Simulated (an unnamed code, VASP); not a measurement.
## Two plane-wave programs on Sn

File INCAR:

```
ALGO = Fast
EDIFF = 1E-6
ENCUT = 520
GGA = PS
ISIF = 2
ISMEAR = 0
IVDW = 12
LASPH = True
LCHARG = False
LREAL = False
LWAVE = False
NBANDS = 13
NELM = 80
PREC = Accurate
SIGMA = 0.15
```

KPOINTS

```
k-points
0
Gamma
  24 24 24
```

POSCAR

```
Sn
1.0
   -1.8221530004      1.7607414226      1.9868244599
    1.8221530004     -1.7607414226      1.9868244599
    1.8221530004      1.7607414226     -1.9868244599
Sn
1
Direct
    0.0000000000      0.0000000000      0.0000000000
```

Input for the unnamed code:

```yaml
crystal:
  lattice:
    - [-1.8221530004, 1.7607414226, 1.9868244599]
    - [1.8221530004, -1.7607414226, 1.9868244599]
    - [1.8221530004, 1.7607414226, -1.9868244599]
  atoms:
    - { symbol: Sn, position: [0.0, 0.0, 0.0] }
basis:
  ecutwfc: 420
kpoints:
  mp_grid: { grid: [24, 24, 24] }
hamiltonian:
  xc: pbesol
  dispersion: d3bj
scf:
  occupations: { method: gaussian, width: 0.15 }
output:
  forces: true
  stress: true
  eigenvalues: true
```

Change from the starting cell: strain +0.0175 x Voigt [0, 1, 0, 0, 0, 0], atoms carried along.

Alike in both runs: task single point; functional PBEsol; dispersion D3(BJ); k mesh 24 × 24 × 24; occupations gaussian, width 0.15 eV; no spin polarisation.

|  | VASP | unnamed code |
| --- | --- | --- |
| version | VASP 6.6.1 | unnamed code |
| potentials or method | VASP PAW PBE potentials, release 64 (Sn_d) | scalar-relativistic, plane waves, PAW |
| plane-wave cutoff (eV) | 520 | 420 |
| valence electrons in the cell | 14 | 14 |

|  | VASP | unnamed code | unnamed code less VASP |
| --- | --- | --- | --- |
| gap on the k mesh at the Fermi level (eV) | none | none | - |
| pressure (GPa) | -1.1 | -1.1 | +0.02 |
| traceless stress, the component that is largest in VASP (GPa) | -0.23 | -0.23 | +0.004 |

VASP's potentials were made for PBE, not for PBEsol. A gap of «none» marks a metal or a gap that the smearing closes.

Time and hardware:

- unnamed code: 32 s of wall time on 1 thread of an Arm Neoverse V1, started by `dft run input.yaml --threads 1 --pin off --max-ram 2560MiB --backend cpu --events-out ev --progress --plain --runs-dir out`.

Each run was timed once on a shared host, so it is rough. A time includes anything else that the run computed. The unnamed code was a development build.
